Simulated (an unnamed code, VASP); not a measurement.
**One calculation of Al3Sb2P, two programs**

The input POSCAR:

```
Al3Sb2P
1.0
   -2.0993492065      6.2986729283      2.9648905588
    2.0993492065     -6.2986729283      2.9648905588
    2.0993492065      6.2986729283     -2.9648905588
P Al Sb
1 3 2
Direct
    0.0028993382      0.0028993382      0.0000000000
    0.2165888353      0.7165888353      0.5000000000
    0.6142393793      0.7673189262      0.8469204531
    0.9203984731      0.7673189262      0.1530795469
    0.3332560039     -0.0020630129      0.3353190168
    0.6626179703     -0.0020630129      0.6646809832
```

The input INCAR.step1:

```
SYSTEM = Al3Sb2P
ALGO = Normal
EDIFF = 1E-4
ENCUT = 520
GGA = PE
ISMEAR = 0
LASPH = .TRUE.
LCHARG = .FALSE.
LREAL = .FALSE.
LWAVE = .TRUE.
NBANDS = 21
NELM = 60
PREC = Accurate
SIGMA = 0.01
```

Contents of INCAR.step2:

```
SYSTEM = Al3Sb2P
ALGO = Normal
EDIFF = 1E-6
ENCUT = 520
ISIF = 2
ISMEAR = 0
ISTART = 1
LASPH = .TRUE.
LCHARG = .FALSE.
LMIXTAU = .TRUE.
LREAL = .FALSE.
LWAVE = .FALSE.
METAGGA = R2SCAN
NBANDS = 21
NELM = 60
PREC = Accurate
SIGMA = 0.01
```

KPOINTS

```
k-points
0
G
  8 8 8
  0 0 0
```

Input for the unnamed code:

```yaml
crystal:
  lattice:
    - [-2.0993492065, 6.2986729283, 2.9648905588]
    - [2.0993492065, -6.2986729283, 2.9648905588]
    - [2.0993492065, 6.2986729283, -2.9648905588]
  atoms:
    - { symbol: P, position: [0.0028993382, 0.0028993382, 0.0] }
    - { symbol: Al, position: [0.2165888353, 0.7165888353, 0.5] }
    - { symbol: Sb, position: [0.3332560039, -0.0020630129, 0.3353190168] }
    - { symbol: Al, position: [0.6142393793, 0.7673189262, 0.8469204531] }
    - { symbol: Sb, position: [0.6626179703, -0.0020630129, 0.6646809832] }
    - { symbol: Al, position: [0.9203984731, 0.7673189262, 0.1530795469] }
kpoints:
  mp_grid: { grid: [8, 8, 8] }
  band_path:
    path:
      - [0.0, 0.0, 0.0]
      - [0.5, -0.5, 0.5]
      - [0.2777722627, -0.2777722627, 0.7222277373]
      - [-0.2777722627, 0.2777722627, 0.2777722627]
      - [0.3053935538, 0.3053935538, -0.3053935538]
      - [0.6946064462, -0.3053935538, 0.3053935538]
      - [0.0, 0.5, 0.0]
      - [0.25, 0.25, 0.25]
      - [0.5, 0.0, 0.0]
      - [-0.130208, 0.130208, -0.130208]
    npoints: 1
hamiltonian:
  xc: r2scan
scf:
  occupations: { method: fixed }
  n_extra_bands: 5
output:
  forces: true
  stress: true
  eigenvalues: true
```

Alike in both runs: task single point; functional r2SCAN; k mesh 8 × 8 × 8; no spin polarisation.

```csv
,VASP,unnamed code
version,VASP 6.6.1,unnamed code
potentials or method,"VASP PAW PBE potentials, release 64 (P, Al, Sb)","plane waves, PAW"
plane-wave cutoff (eV),520,500
occupations,"gaussian, width 0.01 eV",fixed
valence electrons in the cell,24,44
```

|  | VASP | unnamed code | unnamed code less VASP |
| --- | --- | --- | --- |
| gap on the k mesh at the Fermi level (eV) | 1.16 | 1.17 | +0.012 |
| pressure (GPa) | 0.1 | 0.0 | -0.07 |
| rms of the force components (eV/Å) | 0.020 | 0.001 | -0.0189 |

VASP's potentials were made for PBE, not for r2SCAN. VASP's potentials hold 24 valence electrons a cell and the unnamed code's 44, so a difference there can come from the potentials and not from the codes.

Spin-orbit coupling is off throughout.

How long it took:

- unnamed code: 78 s of wall time on 2 threads of an Arm Neoverse N1, started by `dft run input.yaml --threads 2 --pin off --max-ram 3686MiB --backend cpu --events-out ev --progress --plain --runs-dir out`.

Each run was timed once on a host shared with other jobs, which can slow it. A run may also have computed things that aren't shown. The unnamed code was a development build.
